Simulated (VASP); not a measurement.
A run of VASP 6.6.1 is set up as follows.

Contents of INCAR:

```
ALGO = Normal ; EDIFF = 1E-6
ENCUT = 500 ; GGA = PS
GGA_COMPAT = False ; ISIF = 2
ISMEAR = -1 ; LASPH = True
LCHARG = False ; LREAL = False
LWAVE = False ; NBANDS = 15
NELM = 120 ; PREC = Accurate
SIGMA = 0.15
```

File KPOINTS:

```
k-points
0
Gamma
  12 12 12
```

The input POSCAR:

```
HfTe
1.0
    0.0000000000      2.8801688544      2.8801688544
    2.8801688544      0.0000000000      2.8801688544
    2.8801688544      2.8801688544      0.0000000000
Hf Te
1 1
Direct
    0.0000000000      0.0000000000      0.0000000000
    0.5000000000      0.5000000000      0.5000000000
```

Potentials or basis: VASP PAW PBE potentials, release 64 (Hf_pv, Te).

The run is started by

```console
$ cat potpaw_PBE.64/Hf_pv/POTCAR potpaw_PBE.64/Te/POTCAR > POTCAR
$ mpirun -np 1 vasp_std > vasp.out
```

Question: Predict the pressure.

Answer: -0.2 GPa.

Question: What does it give for the band gap on the k mesh?

Answer: Zero (bands 8 and 9 overlap by 2.14 eV).

Caveat: the PAW data sets were made with another functional, which shifts forces and pressure a little; spin-orbit coupling is left out, which moves the levels of the heavy elements.

Timing: the PBEsol single point behind this (2 atoms in its input) took 42 s (wall time) on one MPI rank of Intel Xeon 8481C. The host was shared with other jobs.
